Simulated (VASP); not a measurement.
# TiO (Pm-3m) in VASP: single point with r2SCAN

Aim: the single point of TiO with r2SCAN.

Everything below comes from runs of VASP 6.6.1. Logs are shortened: lines on timing, memory, paths and dates and some standing lists are left out, and cuts for length are marked.

**1. The cell of the first run**

Symmetry: Pm-3m, No. 221, cubic system. Conventional cell: a = 3.889 Å, b = 3.889 Å, c = 3.889 Å, α = 90.00°, β = 90.00°, γ = 90.00°. Within 2.6 Å of Ti (site symmetry 4/mmm) lie 4 O at 1.94 Å. Within 2.6 Å of O (site symmetry 4/mmm) lie 4 Ti at 1.94 Å.

**2. Single point, r2SCAN, collinear spin (9.80 Å³/atom)**

The input, POSCAR:

```
TiO
1.0
    3.8892472670      0.0000000000      0.0000000000
    0.0000000000      3.8892472670      0.0000000000
    0.0000000000      0.0000000000      3.8892472670
Ti O
3 3
Direct
    0.5000000000      0.5000000000      0.0000000000
    0.0000000000      0.5000000000      0.5000000000
    0.5000000000      0.0000000000      0.5000000000
    0.0000000000      0.5000000000      0.0000000000
    0.5000000000      0.0000000000      0.0000000000
    0.0000000000      0.0000000000      0.5000000000
```

The input, INCAR.step1:

```
ALGO = Normal ; EDIFF = 1E-4
ENCUT = 520 ; GGA = PE
ISMEAR = 0 ; ISPIN = 2
LASPH = True ; LCHARG = False
LMAXMIX = 4 ; LREAL = False
LWAVE = True ; MAGMOM = 0.26 0.26 0.26 0 0 0
NBANDS = 40 ; NELM = 150
PREC = Accurate ; SIGMA = 0.1
```

The input, INCAR.step2:

```
ALGO = Normal ; EDIFF = 1E-6
ENCUT = 520 ; ISIF = 2
ISMEAR = 0 ; ISPIN = 2
ISTART = 1 ; LASPH = True
LCHARG = True ; LELF = True
LMAXMIX = 4 ; LMIXTAU = True
LORBIT = 11 ; LREAL = False
LVHAR = True ; LWAVE = False
MAGMOM = 0.26 0.26 0.26 0 0 0 ; METAGGA = R2SCAN
NBANDS = 40 ; NELM = 150
PREC = Accurate ; SIGMA = 0.1
```

The input, KPOINTS:

```
k-points
0
Gamma
  10 10 10
```

Potentials or basis: VASP PAW PBE potentials, release 64 (Ti_sv, O).

Launch:

```sh
> cat potpaw_PBE.64/Ti_sv/POTCAR potpaw_PBE.64/O/POTCAR > POTCAR
> cp INCAR.step1 INCAR
> mpirun -np 1 vasp_std > vasp.out
> cp INCAR.step2 INCAR
> mpirun -np 1 vasp_std > vasp.out
```

OUTCAR:

```text
EDIFF = 1E-6
   ENCUT = 520
   ISIF = 2
   ISMEAR = 0
   ISPIN = 2
   ISTART = 1
   LASPH = True
   LORBIT = 11
   LREAL = False
   METAGGA = R2SCAN
   NELM = 150
   PREC = Accurate

 ion  position               nearest neighbor table
   1  0.500  0.500  0.000-   4 1.94   5 1.94   5 1.94   4 1.94   2 2.75   3 2.75   3 2.75   2 2.75
                             3 2.75   2 2.75   3 2.75   2 2.75
   2  0.000  0.500  0.500-   4 1.94   6 1.94   4 1.94   6 1.94   1 2.75   1 2.75   3 2.75   3 2.75
                             1 2.75   3 2.75   1 2.75   3 2.75
   3  0.500  0.000  0.500-   5 1.94   6 1.94   5 1.94   6 1.94   1 2.75   1 2.75   1 2.75   2 2.75
                             1 2.75   2 2.75   2 2.75   2 2.75
   4  0.000  0.500  0.000-   1 1.94   2 1.94   2 1.94   1 1.94
   5  0.500  0.000  0.000-   1 1.94   3 1.94   3 1.94   1 1.94
   6  0.000  0.000  0.500-   2 1.94   3 1.94   2 1.94   3 1.94

  LATTYP: Found a simple cubic cell.
 ALAT       =     3.8892472670

  Lattice vectors:

 A1 = (   3.8892472670,   0.0000000000,   0.0000000000)
 A2 = (   0.0000000000,   3.8892472670,   0.0000000000)
 A3 = (   0.0000000000,   0.0000000000,   3.8892472670)

Analysis of symmetry for initial positions (statically):
=====================================================================
 Subroutine PRICEL returns:
 Original cell was already a primitive cell.

 Routine SETGRP: Setting up the symmetry group for a
 simple cubic supercell.

 Subroutine GETGRP returns: Found 48 space group operations
 (whereof 48 operations were pure point group operations)
 out of a pool of 48 trial point group operations.

The static configuration has the point symmetry O_h .

Analysis of symmetry for dynamics (positions and initial velocities):
=====================================================================
 Subroutine PRICEL returns:
 Original cell was already a primitive cell.

 Routine SETGRP: Setting up the symmetry group for a
 simple cubic supercell.

 Subroutine GETGRP returns: Found 48 space group operations
 (whereof 48 operations were pure point group operations)
 out of a pool of 48 trial point group operations.

The dynamic configuration has the point symmetry O_h .

Analysis of structural, dynamic, and magnetic symmetry:
=====================================================================
 Subroutine PRICEL returns:
 Original cell was already a primitive cell.

 Routine SETGRP: Setting up the symmetry group for a
 simple cubic supercell.

 Subroutine GETGRP returns: Found 48 space group operations
 (whereof 48 operations were pure point group operations)
 out of a pool of 48 trial point group operations.

[... 148 lines left out ...]

 Free energy of the ion-electron system (eV)
  ---------------------------------------------------
  ext. energy  EPLUGINS =         0.00000000
  ---------------------------------------------------
  free energy    TOTEN  =       -71.90155420 eV

  energy without entropy =      -71.87928263  energy(sigma->0) =      -71.89041842

 E-fermi :   9.9407     XC(G=0): -13.4725

 val. band max:        9.9393646361   @ k =   0.4000   0.3000   0.2000
 cond. band min:       9.9443686139   @ k =   0.5000   0.3000   0.2000
 fundamental gap:      0.0050039778
 Fermi energy:         9.9407199513

 spin component 1

 k-point     1 :       0.0000    0.0000    0.0000
  band No.  band energies     occupation
      1     -49.4375      1.00000
      2     -49.1737      1.00000
      3     -49.1737      1.00000
      4     -25.0466      1.00000
      5     -25.0466      1.00000
      6     -25.0466      1.00000
[... 997 lines left out ...]
     38      14.9008      0.00000
     39      15.4914      0.00000

 [... further k-points ...]

 spin component 2

 k-point     1 :       0.0000    0.0000    0.0000
  band No.  band energies     occupation
      1     -49.4342      1.00000
      2     -49.1705      1.00000
      3     -49.1705      1.00000
      4     -25.0435      1.00000
      5     -25.0435      1.00000
      6     -25.0435      1.00000
[... 997 lines left out ...]
     38      14.9028      0.00000
     39      15.4939      0.00000

 [... further k-points ...]

 [bands above 39 left out]

------------------------ aborting loop because EDIFF is reached ----------------------------------------

  FORCE on cell =-STRESS in cart. coord.  units (eV):
  Direction    XX          YY          ZZ          XY          YZ          ZX
  --------------------------------------------------------------------------------------
  -------------------------------------------------------------------------------------
  Total       14.1383144     14.1383144     14.1383144      0.0000000      0.0000000      0.0000000
  in kB      385.0450558    385.0450558    385.0450558      0.0000000      0.0000000      0.0000000
  external PRESSURE =     385.0450558 kB  Pullay stress =       0.0000000 kB

 VOLUME and BASIS-vectors are now :
 -----------------------------------------------------------------------------
  energy-cutoff  :      520.00
  volume of cell :       58.83
      direct lattice vectors                 reciprocal lattice vectors
     3.889247267  0.000000000  0.000000000     0.257119162  0.000000000  0.000000000
     0.000000000  3.889247267  0.000000000     0.000000000  0.257119162  0.000000000
     0.000000000  0.000000000  3.889247267     0.000000000  0.000000000  0.257119162

 POSITION                                       TOTAL-FORCE (eV/Angst)
 -----------------------------------------------------------------------------------
      1.94462      1.94462      0.00000         0.000000      0.000000      0.000000
      0.00000      1.94462      1.94462         0.000000      0.000000      0.000000
      1.94462      0.00000      1.94462         0.000000      0.000000      0.000000
      0.00000      1.94462      0.00000         0.000000      0.000000      0.000000
      1.94462      0.00000      0.00000         0.000000      0.000000      0.000000
      0.00000      0.00000      1.94462         0.000000      0.000000      0.000000
 -----------------------------------------------------------------------------------
    total drift:                                0.000000      0.000000     -0.000000

  FREE ENERGIE OF THE ION-ELECTRON SYSTEM (eV)
  ---------------------------------------------------
  free  energy   TOTEN  =       -71.9015542020 eV

  energy  without entropy=      -71.8792826335  energy(sigma->0) =      -71.89041842

 total charge

# of ion       s       p       d       tot
------------------------------------------
    1        2.224   6.268   2.061  10.553
    2        2.224   6.268   2.061  10.553
    3        2.224   6.268   2.061  10.553
    4        1.579   3.605   0.000   5.184
    5        1.579   3.605   0.000   5.184
    6        1.579   3.605   0.000   5.184
--------------------------------------------------
tot         11.408  29.618   6.183  47.210

 magnetization (x)

# of ion       s       p       d       tot
------------------------------------------
    1        0.000   0.000   0.003   0.003
    2        0.000   0.000   0.003   0.003
    3        0.000   0.000   0.003   0.003
    4       -0.000   0.000   0.000   0.000
    5       -0.000   0.000   0.000   0.000
    6       -0.000   0.000   0.000   0.000
--------------------------------------------------
tot          0.000   0.001   0.008   0.009
```

OUTCAR.step1:

```text
EDIFF = 1E-4
   ENCUT = 520
   GGA = PE
   ISMEAR = 0
[... 2279 lines left out ...]
      1.94462      0.00000      1.94462         0.000000      0.000000      0.000000
      0.00000      1.94462      0.00000         0.000000      0.000000      0.000000
      1.94462      0.00000      0.00000         0.000000      0.000000      0.000000
      0.00000      0.00000      1.94462         0.000000      0.000000      0.000000
 -----------------------------------------------------------------------------------
    total drift:                                0.000000      0.000000     -0.000000

  FREE ENERGIE OF THE ION-ELECTRON SYSTEM (eV)
  ---------------------------------------------------
  free  energy   TOTEN  =       -52.1189768069 eV

  energy  without entropy=      -52.0965645400  energy(sigma->0) =      -52.10777067
```

Run time: 13 min. Hardware: 1 thread of AMD EPYC 7R13 (Zen 3), shared host; peak memory 0.29 GiB.

What came out:

- Free energy: -71.9016 eV
- Pressure: 38.5 GPa
- Band gap on the k mesh: zero (filled and empty bands overlap)
- Net moment: 0.01 μB per cell
- Valence electrons inside the program's atomic spheres: Ti 10.55; O 5.18

Caveat: the cell stands under pressure; the PAW data sets were made with another functional, which shifts forces and pressure a little; semilocal functionals often make such compounds metallic where correlation or magnetic order opens a gap, which also shifts bond lengths.
